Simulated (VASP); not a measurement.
# MnO (Fm-3m) in VASP: a series of runs

Runs on MnO. Level: PBEsol. Tasks: single point, relaxation of cell and atoms.

Everything below comes from runs of VASP 6.6.1. Logs are shortened: lines on timing, memory, paths and dates and some standing lists are left out, and cuts for length are marked.

### 1 The cell of the first run

Symmetry: Fm-3m, No. 225, cubic system. The conventional cell has a = 4.340 Å, b = 4.340 Å, c = 4.340 Å, α = 90.00°, β = 90.00°, γ = 90.00°. Within 2.9 Å of Mn (site symmetry m-3m) lie 6 O at 2.17 Å. Within 2.9 Å of O (site symmetry m-3m) lie 6 Mn at 2.17 Å.

### 2 Single point, PBEsol, collinear spin, ferromagnetic start

Contents of INCAR:

```
SYSTEM = MnO
PREC = Accurate
ENCUT = 520
EDIFF = 1E-6
ISMEAR = 0
SIGMA = 0.1
LREAL = .FALSE.
LASPH = .TRUE.
NELM = 150
ALGO = Normal
ISIF = 2
LWAVE = .FALSE.
LCHARG = .TRUE.
ISPIN = 2
MAGMOM = 4.27 0.25
LORBIT = 11
LMAXMIX = 4
GGA = PS
LELF = .TRUE.
LVHAR = .TRUE.
NBANDS = 20
```

Contents of KPOINTS:

```
regular mesh
0
G
  16 16 16
  0 0 0
```

Contents of POSCAR:

```
MnO
1.0
    0.0000000000      2.1699308225      2.1699308225
    2.1699308225      0.0000000000      2.1699308225
    2.1699308225      2.1699308225      0.0000000000
Mn O
1 1
Direct
    0.0000000000      0.0000000000      0.0000000000
    0.5000000000      0.5000000000      0.5000000000
```

Potentials or basis: VASP PAW PBE potentials, release 64 (Mn_pv, O).

Command:

```console
cat potpaw_PBE.64/Mn_pv/POTCAR potpaw_PBE.64/O/POTCAR > POTCAR
mpirun -np 1 vasp_std > vasp.out
```

OUTCAR:

```text
SYSTEM = MnO
   PREC = Accurate
   ENCUT = 520
   EDIFF = 1E-6
   ISMEAR = 0
   LREAL = .FALSE.
   LASPH = .TRUE.
   NELM = 150
   ISIF = 2
   ISPIN = 2
   LORBIT = 11
   GGA = PS

 ion  position               nearest neighbor table
   1  0.000  0.000  0.000-   2 2.17   2 2.17   2 2.17   2 2.17   2 2.17   2 2.17
   2  0.500  0.500  0.500-   1 2.17   1 2.17   1 2.17   1 2.17   1 2.17   1 2.17

  LATTYP: Found a face centered cubic cell.
 ALAT       =     4.3398616450

  Lattice vectors:

 A1 = (   0.0000000000,   2.1699308225,   2.1699308225)
 A2 = (   2.1699308225,   0.0000000000,   2.1699308225)
 A3 = (   2.1699308225,   2.1699308225,   0.0000000000)

Analysis of symmetry for initial positions (statically):
=====================================================================
 Subroutine PRICEL returns:
 Original cell was already a primitive cell.

 Routine SETGRP: Setting up the symmetry group for a
 face centered cubic supercell.

 Subroutine GETGRP returns: Found 48 space group operations
 (whereof 48 operations were pure point group operations)
 out of a pool of 48 trial point group operations.

The static configuration has the point symmetry O_h .

Analysis of symmetry for dynamics (positions and initial velocities):
=====================================================================
 Subroutine PRICEL returns:
 Original cell was already a primitive cell.

 Routine SETGRP: Setting up the symmetry group for a
 face centered cubic supercell.

 Subroutine GETGRP returns: Found 48 space group operations
 (whereof 48 operations were pure point group operations)
 out of a pool of 48 trial point group operations.

The dynamic configuration has the point symmetry O_h .

Analysis of structural, dynamic, and magnetic symmetry:
=====================================================================
 Subroutine PRICEL returns:
 Original cell was already a primitive cell.

 Routine SETGRP: Setting up the symmetry group for a
 face centered cubic supercell.

 Subroutine GETGRP returns: Found 48 space group operations
 (whereof 48 operations were pure point group operations)
 out of a pool of 48 trial point group operations.

The overall configuration has the point symmetry O_h .

 Subroutine INISYM returns: Found 48 space group operations
 (whereof 48 operations are pure point group operations),
 and found     1 'primitive' translations

----------------------------------------------------------------------------------------

                                     Primitive cell

  volume of cell :      20.4347

  direct lattice vectors                    reciprocal lattice vectors
     0.000000000  2.169930823  2.169930823    -0.230422092  0.230422092  0.230422092
     2.169930823  0.000000000  2.169930823     0.230422092 -0.230422092  0.230422092
     2.169930823  2.169930823  0.000000000     0.230422092  0.230422092 -0.230422092

  length of vectors
     3.068745599  3.068745599  3.068745599     0.399102771  0.399102771  0.399102771

  position of ions in fractional coordinates (direct lattice)
     0.000000000  0.000000000  0.000000000
     0.500000000  0.500000000  0.500000000

  ion indices of the primitive-cell ions
   primitive index   ion index
                 1           1
                 2           2

----------------------------------------------------------------------------------------

 KPOINTS: regular mesh

Automatic generation of k-mesh.
 Grid dimensions read from file:
 generate k-points for:   16   16   16

 Generating k-lattice:

  Cartesian coordinates                     Fractional coordinates (reciprocal lattice)
    -0.014401381  0.014401381  0.014401381     0.062500000  0.000000000  0.000000000
     0.014401381 -0.014401381  0.014401381     0.000000000  0.062500000  0.000000000
     0.014401381  0.014401381 -0.014401381     0.000000000  0.000000000  0.062500000

  Length of vectors
     0.024943923  0.024943923  0.024943923

  Shift w.r.t. Gamma in fractional coordinates (k-lattice)
     0.000000000  0.000000000  0.000000000

 Subroutine IBZKPT returns following result:
 ===========================================

 Found    145 irreducible k-points:

 Following reciprocal coordinates:
            Coordinates               Weight
  0.000000  0.000000  0.000000      1.000000
  0.062500  0.000000  0.000000      8.000000
  0.125000  0.000000  0.000000      8.000000
  0.187500  0.000000  0.000000      8.000000
  0.250000  0.000000  0.000000      8.000000
  0.312500  0.000000  0.000000      8.000000
[... 16 lines left out ...]
 -0.125000  0.062500  0.000000     24.000000
 -0.062500  0.062500  0.000000     12.000000
 [... further k-points ...]
   k-points           NKPTS =    145   k-points in BZ     NKDIM =    145   number of bands    NBANDS=     20
   number of dos      NEDOS =    301   number of ions     NIONS =      2
   total plane-waves  NPLWV =  13824
   dimension x,y,z NGX =    24 NGY =   24 NGZ =   24
   dimension x,y,z NGXF=    48 NGYF=   48 NGZF=   48
   ions per type =               1   1
   NGX,Y,Z   is equivalent  to a cutoff of  13.00, 13.00, 13.00 a.u.
   NGXF,Y,Z  is equivalent  to a cutoff of  26.00, 26.00, 26.00 a.u.
 SYSTEM =  MnO
   PREC   = accura    normal or accurate (medium, high low for compatibility)
   ISTART =      0    job   : 0-new  1-cont  2-samecut
   ICHARG =      2    charge: 1-file 2-atom 10-const
   ISPIN  =      2    spin polarized calculation?
   LNONCOLLINEAR =      F non collinear calculations
   LSORBIT =      F    spin-orbit coupling
   LASPH  =      T    aspherical Exc in radial PAW
   ENCUT  =  520.0 eV  38.22 Ry    6.18 a.u.   5.71  5.71  5.71*2*pi/ulx,y,z
   NELM   =    150;   NELMIN=  2; NELMDL= -5     # of ELM steps
   EDIFF  = 0.1E-05   stopping-criterion for ELM
   LREAL  =      F    real-space projection
   EDIFFG = 0.1E-04   stopping-criterion for IOM
   NSW    =      0    number of steps for IOM
   IBRION =     -1    ionic relax: 0-MD 1-quasi-New 2-CG
   NFREE  =      0    steps in history (QN), initial steepest desc. (CG)
   ISIF   =      2    stress and relaxation
   ISYM   =      2    0-nonsym 1-usesym 2-fastsym
   POTIM  = 0.5000    time-step for ionic-motion
   TEBEG  =    0.0;   TEEND  =   0.0 temperature during run
   PSTRESS=    0.0 pullay stress
   NELECT =      19.0000    total number of electrons
   NUPDOWN=      -1.0000    fix difference up-down
   EMIN   =  10.00;   EMAX   =-10.00  energy-range for DOS
   EFERMI =   0.00;   METHOD = LEGACY
   ISMEAR =     0;   SIGMA  =   0.10  broadening in eV -4-tet -1-fermi 0-gaus
   EFERMI_NEDOS =   21; number of points for ismear=-14 and -15
   IALGO  =     38    algorithm
   IMIX   =      4    mixing-type and parameters
     AMIX     =   0.40;   BMIX     =  1.00
     AMIX_MAG =   1.60;   BMIX_MAG =  1.00
  volume/ion in A,a.u.               =      10.22        68.95
  Fermi-wavevector in a.u.,A,eV,Ry     =   1.597853  3.019504 34.737498  2.553134
  Thomas-Fermi vector in A             =   2.695394
   LORBIT       =     11    0 simple, 1 ext, 2 COOP (PROOUT), +10 PAW based schemes
   GGA     = PS    functional components
   LHFCALC =     F    Hartree Fock is set to
   AEXX    =    0.0000 exact exchange contribution
   IVDW    =     0    specifies the selected vdW correction
   LEPSILON=     F    determine dielectric tensor
   LRPA    =     F    only Hartree local field effects (RPA)
 spin polarized calculation
 Gauss-broadening in eV      SIGMA  =   0.10
  energy-cutoff  :      520.00
  volume of cell :       20.43
 maximum number of plane-waves:       568
   NGX = 11   NGY = 11   NGZ = 11

 number of electron      19.0000010 magnetization       4.5222123

 Free energy of the ion-electron system (eV)
  ---------------------------------------------------
  ext. energy  EPLUGINS =         0.00000000
  ---------------------------------------------------
  free energy    TOTEN  =       -17.25262393 eV

  energy without entropy =      -17.24722661  energy(sigma->0) =      -17.24992527

 E-fermi :   8.3475     XC(G=0): -12.5333

 val. band max:        8.3369269838   @ k =  -0.3750   0.2500   0.0000
 cond. band min:       8.3485953244   @ k =   0.0625   0.0000   0.0000
 fundamental gap:      0.0116683406
 Fermi energy:         8.3474522962

 spin component 1

 k-point     1 :       0.0000    0.0000    0.0000
  band No.  band energies     occupation
      1     -41.8316      1.00000
      2     -41.8316      1.00000
      3     -41.8316      1.00000
      4     -12.5766      1.00000
      5       4.1657      1.00000
      6       4.1657      1.00000
[... 12 lines left out ...]
     19      29.2671      0.00000
     20      29.2671      0.00000
[... 507 lines left out ...]
 k-point    24 :      -0.0625    0.0625    0.0000
  band No.  band energies     occupation
      1     -41.8398      1.00000
      2     -41.8341      1.00000
      3     -41.8321      1.00000
      4     -12.4731      1.00000
      5       3.2201      1.00000
      6       3.5416      1.00000
[... 12 lines left out ...]
     19      29.1128      0.00000
     20      30.5955      0.00000

 [... further k-points ...]

 spin component 2

 k-point     1 :       0.0000    0.0000    0.0000
  band No.  band energies     occupation
      1     -37.4270      1.00000
      2     -37.4270      1.00000
      3     -37.4270      1.00000
      4     -12.1232      1.00000
      5       4.5701      1.00000
      6       4.5701      1.00000
[... 12 lines left out ...]
     19      31.4247      0.00000
     20      31.4247      0.00000
[... 507 lines left out ...]
 k-point    24 :      -0.0625    0.0625    0.0000
  band No.  band energies     occupation
      1     -37.4373      1.00000
      2     -37.4300      1.00000
      3     -37.4275      1.00000
      4     -12.0222      1.00000
      5       3.8925      1.00000
      6       4.3061      1.00000
[... 12 lines left out ...]
     19      30.9666      0.00000
     20      32.6215      0.00000

 [... further k-points ...]

------------------------ aborting loop because EDIFF is reached ----------------------------------------

  FORCE on cell =-STRESS in cart. coord.  units (eV):
  Direction    XX          YY          ZZ          XY          YZ          ZX
  --------------------------------------------------------------------------------------
  -------------------------------------------------------------------------------------
  Total        0.0468450      0.0468450      0.0468450      0.0000000      0.0000000      0.0000000
  in kB        3.6728726      3.6728726      3.6728726      0.0000000      0.0000000      0.0000000
  external PRESSURE =       3.6728726 kB  Pullay stress =       0.0000000 kB

 VOLUME and BASIS-vectors are now :
 -----------------------------------------------------------------------------
  energy-cutoff  :      520.00
  volume of cell :       20.43
      direct lattice vectors                 reciprocal lattice vectors
     0.000000000  2.169930823  2.169930823    -0.230422092  0.230422092  0.230422092
     2.169930823  0.000000000  2.169930823     0.230422092 -0.230422092  0.230422092
     2.169930823  2.169930823  0.000000000     0.230422092  0.230422092 -0.230422092

 POSITION                                       TOTAL-FORCE (eV/Angst)
 -----------------------------------------------------------------------------------
      0.00000      0.00000      0.00000         0.000000      0.000000     -0.000000
      2.16993      2.16993      2.16993        -0.000000     -0.000000      0.000000
 -----------------------------------------------------------------------------------
    total drift:                                0.000000     -0.000000     -0.000000

  FREE ENERGIE OF THE ION-ELECTRON SYSTEM (eV)
  ---------------------------------------------------
  free  energy   TOTEN  =       -17.2526239324 eV

  energy  without entropy=      -17.2472266119  energy(sigma->0) =      -17.24992527

 total charge

# of ion       s       p       d       tot
------------------------------------------
    1        0.218   6.204   5.021  11.443
    2        1.558   3.416   0.000   4.974
--------------------------------------------------
tot          1.776   9.620   5.021  16.417

 magnetization (x)

# of ion       s       p       d       tot
------------------------------------------
    1        0.032   0.026   4.073   4.131
    2        0.032   0.150   0.000   0.182
--------------------------------------------------
tot          0.064   0.177   4.073   4.314
```

It took 62 s on 1 thread of AMD EPYC 9R45 (Zen 5), shared host; peak memory 0.18 GiB.

What came out:

```yaml
Free_energy: -17.2526 eV
Pressure: 0.4 GPa
Net_moment: 4.52 μB per cell
Site_moments: Mn +4.13; O +0.18 μB
Valence_electrons_inside_the_program's_atomic_spheres: Mn 11.44; O 4.97
```

Caveat: the PAW data sets were made with another functional, which shifts forces and pressure a little; a cell with one magnetic atom can't hold antiferromagnetic order, which such compounds often take; semilocal functionals often make such compounds metallic where correlation or magnetic order opens a gap, which also shifts bond lengths.

### 3 Relaxation of cell and atoms, PBEsol, collinear spin, ferromagnetic start

This run uses another cell than the first one, of 10.32 Å³/atom.

Contents of INCAR:

```
PREC = Accurate
ENCUT = 600
EDIFF = 1E-6
ISMEAR = 0
SIGMA = 0.1
LREAL = F
LASPH = T
NELM = 150
ALGO = Normal
ISIF = 3
LWAVE = F
LCHARG = F
ISPIN = 2
MAGMOM = 4.27 0.25
LORBIT = 11
LMAXMIX = 4
GGA = PS
IBRION = 2
NSW = 80
EDIFFG = -0.01
```

Contents of KPOINTS:

```
regular mesh
0
Gamma
  16 16 16
```

Contents of POSCAR:

```
MnO
1.0
    0.0000000000      2.1768582463      2.1768582463
    2.1768582463      0.0000000000      2.1768582463
    2.1768582463      2.1768582463      0.0000000000
Mn O
1 1
Direct
    0.0000000000      0.0000000000      0.0000000000
    0.5000000000      0.5000000000      0.5000000000
```

Potentials or basis: VASP PAW PBE potentials, release 64 (Mn_pv, O).

Command:

```console
cat potpaw_PBE.64/Mn_pv/POTCAR potpaw_PBE.64/O/POTCAR > POTCAR
mpirun -np 1 vasp_std > vasp.out
```

Run time: 1.8 min. Hardware: 1 thread of AMD EPYC 9R45 (Zen 5), shared host; peak memory 0.21 GiB.

It converged, with:

| Item | Value |
| --- | --- |
| Free energy | -17.2549 eV |
| Relaxed volume | 10.23 Å³/atom |
| Relaxed cell | a = 3.070 Å, b = 3.070 Å, c = 3.070 Å, α = 60.00°, β = 60.00°, γ = 60.00° |
| Space group after relaxing (to 0.1 Å) | Fm-3m (No. 225) |
| Energy gained by relaxing | 0.2 meV/atom |
| Ionic steps | 2 |
| Pressure after relaxing | 0.0 GPa |
| Net moment | 4.53 μB per cell |
| Site moments | Mn +4.13; O +0.18 μB |
| Valence electrons inside the program's atomic spheres | Mn 11.44; O 4.97 |

Step by step:
```tsv
step	energy change (eV)	largest force (eV/Å)	pressure (GPa)	volume (Å³)
1	0.0000	0.0000	-0.91	20.63
2	-0.0005	0.0000	0.01	20.46
```

Final structure:
```xyz
2
Lattice="0.0000 2.1707 2.1707 2.1707 0.0000 2.1707 2.1707 2.1707 0.0000" Properties=species:S:1:pos:R:3 pbc="T T T"
Mn    2.1707    2.1707    4.3414
O     2.1707    2.1707    2.1707
```

Levels at points of the mesh, in eV from the Fermi level:
Spin up:
| k point | band 9 | band 10 | band 11 | band 12 | band 13 | band 14 | band 15 |
| --- | --- | --- | --- | --- | --- | --- | --- |
| (0.00, 0.00, 0.00) | -3.31 | -3.31 | -2.73 | -2.73 | -0.30 | 13.97 | 16.77 |
| (0.50, 0.00, 0.00) | -2.26 | -1.81 | 0.40 | 0.40 | 3.47 | 8.25 | 12.20 |
| (0.50, 0.50, 0.00) | -2.23 | -1.94 | -1.94 | -1.75 | 5.42 | 8.07 | 10.67 |
Spin down:
```tsv
k point	band 3	band 4	band 5	band 6	band 7	band 8	band 9	band 10	band 11	band 12
(0.00, 0.00, 0.00)	-45.77	-20.46	-3.77	-3.77	-3.77	0.40	0.40	0.40	0.91	1.12
(0.50, 0.00, 0.00)	-45.78	-19.32	-8.11	-5.44	-5.44	1.76	1.79	1.79	3.68	3.68
(0.50, 0.50, 0.00)	-45.81	-19.39	-7.06	-4.82	-4.82	-1.37	1.78	2.12	2.28	2.28
```

Caveat: the PAW data sets were made with another functional, which shifts forces and pressure a little; a cell with one magnetic atom can't hold antiferromagnetic order, which such compounds often take; semilocal functionals often make such compounds metallic where correlation or magnetic order opens a gap, which also shifts bond lengths.
